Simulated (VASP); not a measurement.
# ZrO2: single point with PBEsol

ZrO2:

```xyz
6
Lattice="3.5961 0.0000 0.0000 0.0000 3.5961 0.0000 0.0000 0.0000 5.3323" Properties=species:S:1:pos:R:3 pbc="T T T"
Zr    0.0000    0.0000    0.0000
Zr    1.7980    1.7980    2.6662
O     0.0000    1.7980    1.0825
O     0.0000    1.7980    3.7486
O     1.7980    0.0000    1.5837
O     1.7980    0.0000    4.2499
```

This cell differs from its parent crystal: zz strain of +3 %.

| Quantity | Value |
| --- | --- |
| Program | VASP 6.6.1 |
| Task | single point |
| Functional | PBEsol |
| Potentials or basis | VASP PAW PBE potentials, release 64 (Zr_sv, O) |
| Cutoff | 600 eV |
| k mesh | 6 × 6 × 4 |
| Occupations | fermi-dirac, width 0.01 eV |
| Spin | no spin polarisation |

| Item | Value |
| --- | --- |
| Pressure | -7.9 GPa |
| Largest force | 0.277 eV/Å |
| Band gap on the k mesh | 3.92 eV (least direct gap 3.99 eV) |

Forces on the atoms (eV/Å):
```
Zr   0.000  0.000  0.000
Zr   0.000  0.000  0.000
O    0.000  0.000 -0.277
O    0.000  0.000 -0.277
O    0.000  0.000  0.277
O    0.000  0.000  0.277
```

Stress tensor (GPa, compression positive):
```
 -5.18   0.00   0.00
  0.00  -5.18   0.00
  0.00   0.00 -13.39
```

Levels at points of the mesh, in eV from the valence-band top:
```tsv
k point	band 22	band 23	band 24	band 25	band 26	band 27
(0.00, 0.00, 0.00)	-0.40	-0.07	-0.07	3.92	4.25	4.81
(0.50, 0.00, 0.00)	-1.51	-0.35	-0.35	4.30	4.30	5.10
(0.50, 0.50, 0.00)	-1.01	-0.32	-0.32	4.92	4.92	5.04
(0.00, 0.00, 0.50)	-0.57	-0.01	-0.01	4.42	4.42	4.81
(0.50, 0.00, 0.50)	-1.35	-0.95	-0.95	4.35	4.35	4.54
(0.50, 0.50, 0.50)	-1.29	0.00	0.00	5.05	5.05	5.20
```

It took 2.4 min on 1 thread of Intel Xeon 8259CL, on a shared host, peak memory 0.23 GiB.

Caveat: the cell differs from its parent crystal (zz strain of +3 %); the stress differs along the axes, from -13 to -5 GPa; the PAW data sets were made with another functional, which shifts forces and pressure a little. A k mesh can miss the band edges.
